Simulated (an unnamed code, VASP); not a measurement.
## Two plane-wave programs on Si8BO16

```
Si O B
1.0
    -4.16420   -4.16420    0.00000
     4.16420   -4.16420    0.00000
     0.00000    0.00000    5.32720
Si O B
8 16 1
Direct
  0.51860 0.49144 0.00375
  0.98977 0.49711 0.25359
  0.49612 0.49180 0.48699
  0.10237 0.55657 0.76225
  0.98952 0.99750 0.00188
  0.49102 0.99091 0.24874
  0.99333 0.99555 0.49049
  0.48867 0.99858 0.74772
  0.21149 0.50904 0.03409
  0.99475 0.19418 0.24318
  0.78785 0.53740 0.05504
  0.99581 0.80682 0.25468
  0.20190 0.50661 0.47665
  0.98075 0.16854 0.73902
  0.78349 0.46511 0.48563
  0.00363 0.81155 0.74850
  0.68572 0.99373 0.99549
  0.49350 0.69767 0.25770
  0.29475 0.99178 0.99818
  0.48954 0.29120 0.24376
  0.68630 0.99485 0.50053
  0.48116 0.68550 0.74785
  0.29623 0.99616 0.49753
  0.45789 0.29984 0.74631
  0.85947 0.38135 0.72627
```

Alike in both runs: functional PBE; dispersion D3(BJ); k mesh 2 × 2 × 2; occupations gaussian, width 0.05 eV; collinear spin.

The unnamed code relaxed the structure, and its values are those at the end. VASP's run is a single point on that final structure, the one shown.

|  | VASP | unnamed code |
| --- | --- | --- |
| version | VASP 6.6.1 | unnamed code |
| potentials or method | VASP PAW PBE potentials, release 64 (Si, O, B) | scalar-relativistic, plane waves, PAW |
| plane-wave cutoff (eV) | 520 | 420 |
| valence electrons in the cell | 131 | 131 |

```tsv
	VASP	unnamed code	unnamed code less VASP
rms of the force components (eV/Å)	0.019	0.004	-0.0150
net moment per atom (μB)	0.04	0.04	0.000
size of the moment on the site where the two differ most (μB)	0.39	0.18	-0.209
```

Site moments also hang on the region over which each program counts them.

The k mesh is coarse, so the values compare programs but aren't converged.

How long it took:

- unnamed code: 50 s of wall time on 2 threads of an Intel Xeon 6975P-C (Granite Rapids), started by `dft run input.yaml --threads 2 --pin off --max-ram 5120MiB --backend cpu --events-out ev --progress --plain --runs-dir out`.

Each run was timed once on a host shared with other jobs, which can slow it. The unnamed code's time covers its whole relaxation, of 15 steps. The unnamed code was a development build. These times show the scale of the cost.
